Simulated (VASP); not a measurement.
# Hf3C2 (P6/mmm) in VASP: single point with PBE

Aim: the single point of Hf3C2 with PBE.

Everything below comes from runs of VASP 6.6.1. Logs are shortened: lines on timing, memory, paths and dates and some standing lists are left out, and cuts for length are marked.

## Step 1: The cell of the first run

Symmetry: P6/mmm, No. 191, hexagonal system. The conventional cell has a = 4.416 Å, b = 4.416 Å, c = 5.559 Å, α = 90.00°, β = 90.00°, γ = 120.00°. Within 3.4 Å of Hf (site symmetry -6m2) lie 3 Hf at 2.55 Å and 6 C at 2.64 Å. Hf (site symmetry 6/mmm) has 2 C at 2.09 Å within 2.8 Å. Within 1.8 Å of C (site symmetry 6mm) lie 1 C at 1.38 Å.

The cell was generated, and may not be a known phase.

## Step 2: Single point, PBE

INCAR reads:

```
PREC = Accurate
ENCUT = 600
EDIFF = 1E-6
ISMEAR = 0
SIGMA = 0.2
LREAL = F
LASPH = T
NELM = 120
ALGO = Normal
ISIF = 2
LWAVE = F
LCHARG = F
GGA = PE
NBANDS = 27
GGA_COMPAT = F
```

KPOINTS reads:

```
regular mesh
0
Gamma
  4 4 3
```

POSCAR reads:

```
Hf3C2
1.0
    4.4159745589      0.0000000000      0.0000000000
   -2.2079872794      3.8243461505      0.0000000000
    0.0000000000      0.0000000000      5.5587502535
Hf C
3 2
Direct
    0.3333333333      0.6666666667      0.5000000000
    0.6666666667      0.3333333333      0.5000000000
    0.0000000000      0.0000000000      0.0000000000
    0.0000000000      0.0000000000      0.6238626634
    0.0000000000      0.0000000000      0.3761373366
```

Potentials or basis: VASP PAW PBE potentials, release 64 (Hf_pv, C).

Launch:

```sh
$ cat potpaw_PBE.64/Hf_pv/POTCAR potpaw_PBE.64/C/POTCAR > POTCAR
$ mpirun -np 1 vasp_std > vasp.out
```

OUTCAR:

```text
PREC = Accurate
   ENCUT = 600
   EDIFF = 1E-6
   ISMEAR = 0
   LREAL = F
   LASPH = T
   NELM = 120
   ISIF = 2
   GGA = PE

 ion  position               nearest neighbor table
   1  0.333  0.667  0.500-   2 2.55   2 2.55   2 2.55   5 2.64   4 2.64   5 2.64   4 2.64   5 2.64
                             4 2.64   3 3.77   3 3.77   3 3.77   3 3.77   3 3.77   3 3.77
   2  0.667  0.333  0.500-   1 2.55   1 2.55   1 2.55   5 2.64   4 2.64   4 2.64   5 2.64   4 2.64
                             5 2.64   3 3.77   3 3.77   3 3.77   3 3.77   3 3.77   3 3.77
   3  0.000  0.000  0.000-   4 2.09   5 2.09   1 3.77   2 3.77   1 3.77   2 3.77   1 3.77   1 3.77
                             2 3.77   2 3.77   2 3.77   2 3.77   1 3.77   1 3.77
   4  0.000  0.000  0.624-   5 1.38   3 2.09   1 2.64   2 2.64   1 2.64   2 2.64   2 2.64   1 2.64

   5  0.000  0.000  0.376-   4 1.38   3 2.09   1 2.64   2 2.64   1 2.64   2 2.64   2 2.64   1 2.64

  LATTYP: Found a hexagonal cell.
 ALAT       =     4.4159745589
 C/A-ratio  =     1.2587822188

  Lattice vectors:

 A1 = (   4.4159745589,   0.0000000000,   0.0000000000)
 A2 = (  -2.2079872794,   3.8243461505,   0.0000000000)
 A3 = (   0.0000000000,   0.0000000000,   5.5587502535)

Analysis of symmetry for initial positions (statically):
=====================================================================
 Subroutine PRICEL returns:
 Original cell was already a primitive cell.

 Routine SETGRP: Setting up the symmetry group for a
 hexagonal supercell.

 Subroutine GETGRP returns: Found 24 space group operations
 (whereof 24 operations were pure point group operations)
 out of a pool of 24 trial point group operations.

The static configuration has the point symmetry D_6h.

Analysis of symmetry for dynamics (positions and initial velocities):
=====================================================================
 Subroutine PRICEL returns:
 Original cell was already a primitive cell.

 Routine SETGRP: Setting up the symmetry group for a
 hexagonal supercell.

 Subroutine GETGRP returns: Found 24 space group operations
 (whereof 24 operations were pure point group operations)
 out of a pool of 24 trial point group operations.

The dynamic configuration has the point symmetry D_6h.

 Subroutine INISYM returns: Found 24 space group operations
 (whereof 24 operations are pure point group operations),
 and found     1 'primitive' translations

[... 84 lines left out ...]
   LREAL  =      F    real-space projection
   EDIFFG = 0.1E-04   stopping-criterion for IOM
   NSW    =      0    number of steps for IOM
   IBRION =     -1    ionic relax: 0-MD 1-quasi-New 2-CG
   NFREE  =      0    steps in history (QN), initial steepest desc. (CG)
   ISIF   =      2    stress and relaxation
   ISYM   =      2    0-nonsym 1-usesym 2-fastsym
   POTIM  = 0.5000    time-step for ionic-motion
   TEBEG  =    0.0;   TEEND  =   0.0 temperature during run
   PSTRESS=    0.0 pullay stress
   NELECT =      38.0000    total number of electrons
   NUPDOWN=      -1.0000    fix difference up-down
   EMIN   =  10.00;   EMAX   =-10.00  energy-range for DOS
   EFERMI =   0.00;   METHOD = LEGACY
   ISMEAR =     0;   SIGMA  =   0.20  broadening in eV -4-tet -1-fermi 0-gaus
   EFERMI_NEDOS =   21; number of points for ismear=-14 and -15
   IALGO  =     38    algorithm
   IMIX   =      4    mixing-type and parameters
     AMIX     =   0.40;   BMIX     =  1.00
     AMIX_MAG =   1.60;   BMIX_MAG =  1.00
  volume/ion in A,a.u.               =      18.78       126.70
  Fermi-wavevector in a.u.,A,eV,Ry     =   1.211014  2.288484 19.953681  1.466554
  Thomas-Fermi vector in A             =   2.346542
   LORBIT       =      0    0 simple, 1 ext, 2 COOP (PROOUT), +10 PAW based schemes
   GGA     = PE    functional components
   LHFCALC =     F    Hartree Fock is set to
   AEXX    =    0.0000 exact exchange contribution
   IVDW    =     0    specifies the selected vdW correction
   LEPSILON=     F    determine dielectric tensor
   LRPA    =     F    only Hartree local field effects (RPA)
 non-spin polarized calculation
 Gauss-broadening in eV      SIGMA  =   0.20
  energy-cutoff  :      600.00
  volume of cell :       93.88
 maximum number of plane-waves:      3172
 NGX is ok and might be reduce to    36

 number of electron      38.0000003 magnetization

 Free energy of the ion-electron system (eV)
  ---------------------------------------------------
  ext. energy  EPLUGINS =         0.00000000
  ---------------------------------------------------
  free energy    TOTEN  =       -43.45902881 eV

  energy without entropy =      -43.39388357  energy(sigma->0) =      -43.42645619

 E-fermi :   4.2873     XC(G=0): -10.5040

 val. band max:        4.2641739431   @ k =   0.2500   0.2500   0.0000
 cond. band min:       4.3109382535   @ k =   0.5000  -0.0000   0.3333
 fundamental gap:      0.0467643104
 Fermi energy:         4.2873293209

 k-point     1 :       0.0000    0.0000    0.0000
  band No.  band energies     occupation
      1     -27.6480      2.00000
      2     -27.6480      2.00000
      3     -27.3303      2.00000
      4     -27.3303      2.00000
      5     -27.1306      2.00000
      6     -26.7681      2.00000
[... 229 lines left out ...]
     26       7.4509      0.00000
     27       7.8891      0.00000

------------------------ aborting loop because EDIFF is reached ----------------------------------------

  FORCE on cell =-STRESS in cart. coord.  units (eV):
  Direction    XX          YY          ZZ          XY          YZ          ZX
  --------------------------------------------------------------------------------------
  -------------------------------------------------------------------------------------
  Total       -0.3651583     -0.3651583     -0.1647102     -0.0000000     -0.0000000      0.0000000
  in kB       -6.2320488     -6.2320488     -2.8110607     -0.0000000     -0.0000000      0.0000000
  external PRESSURE =      -5.0917194 kB  Pullay stress =       0.0000000 kB

 VOLUME and BASIS-vectors are now :
 -----------------------------------------------------------------------------
  energy-cutoff  :      600.00
  volume of cell :       93.88
      direct lattice vectors                 reciprocal lattice vectors
     4.415974559  0.000000000  0.000000000     0.226450580  0.130741303  0.000000000
    -2.207987279  3.824346150  0.000000000     0.000000000  0.261482607  0.000000000
     0.000000000  0.000000000  5.558750254     0.000000000  0.000000000  0.179896551

 POSITION                                       TOTAL-FORCE (eV/Angst)
 -----------------------------------------------------------------------------------
     -0.00000      2.54956      2.77938         0.000000     -0.000000      0.000000
      2.20799      1.27478      2.77938        -0.000000      0.000000      0.000000
      0.00000      0.00000      0.00000        -0.000000      0.000000      0.000000
      0.00000      0.00000      3.46790         0.000000      0.000000      0.113499
      0.00000      0.00000      2.09085         0.000000      0.000000     -0.113499
 -----------------------------------------------------------------------------------
    total drift:                                0.000000     -0.000000     -0.000000

  FREE ENERGIE OF THE ION-ELECTRON SYSTEM (eV)
  ---------------------------------------------------
  free  energy   TOTEN  =       -43.4590288114 eV

  energy  without entropy=      -43.3938835740  energy(sigma->0) =      -43.42645619
```

stdout:

```text
POSCAR found type information on POSCAR HfC
 POSCAR found :  2 types and       5 ions
 scaLAPACK will be used
 LDA part: xc-table for (Slater+PW92), standard interpolation
 POSCAR, INCAR and KPOINTS ok, starting setup
 FFT: planning ... GRIDC
 FFT: planning ... GRID_SOFT
 FFT: planning ... GRID
 WAVECAR not read
 entering main loop
```

Wall time 27 s (1 thread of Intel Xeon (Emerald Rapids), shared host); peak memory 0.24 GiB.

What came out:

```
Free energy            : -43.4590 eV
Pressure               : -0.5 GPa
Largest force          : 0.113 eV/Å
Band gap on the k mesh : zero (bands 19 and 20 overlap by 1.18 eV)
```

Forces in eV/Å, atoms in the order of the input:
```
Hf   0.000  0.000  0.000
Hf   0.000  0.000  0.000
Hf   0.000  0.000  0.000
C    0.000  0.000  0.113
C    0.000  0.000 -0.113
```

Stress tensor (GPa, compression positive):
```
-0.62  0.00  0.00
 0.00 -0.62  0.00
 0.00  0.00 -0.28
```

Caveat: the k points lie up to 0.41 Å⁻¹ apart, too coarse for converged energies and pressures of a metal; spin-orbit coupling is left out, which moves the levels of the heavy elements.

The gap in the log of VASP goes by the Fermi energy; the results here count the filled bands.